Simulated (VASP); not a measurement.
Here is a VASP 6.6.1 calculation.

INCAR

```
SYSTEM = N
PREC = Accurate
ENCUT = 520
EDIFF = 1E-6
ISMEAR = 0
SIGMA = 0.1
LREAL = .False.
LASPH = .True.
NELM = 120
ALGO = Normal
ISIF = 2
LWAVE = .False.
LCHARG = .False.
LDIPOL = .True.
IDIPOL = 3
DIPOL = 0.5 0.5 0.622
GGA = PE
IVDW = 12
NBANDS = 12
GGA_COMPAT = .False.
NELMDL = -8
```

File KPOINTS:

```
regular mesh
0
Gamma
  4 4 1
  0 0 0
```

POSCAR

```
N
1.0
    6.3892000000      0.0000000000      0.0000000000
    0.0000000000      6.3892000000      0.0000000000
    0.0000000000      0.0000000000     29.4692001891
N
2
Direct
    0.0000000000      0.2500000000      0.6026024765
    0.0000000000      0.2500000000      0.6415706610
```

Potentials or basis: VASP PAW PBE potentials, release 64 (N).

Command:

```bash
$ cat potpaw_PBE.64/N/POTCAR > POTCAR
$ mpirun -np 1 vasp_std > vasp.out
```

(1) Predict the gap between the frontier levels.

(2) Estimate the largest force.

Results:

(1) 7.63 eV.

(2) 4.636 eV/Å.

Caveat: the standard files for N, O and F lose accuracy on very short bonds.

Time and hardware: the PBE+D3(BJ) single point behind this (2 atoms in its input) took 5.2 min on one MPI rank of Intel Xeon (Emerald Rapids). The host was shared, so the time is rough.
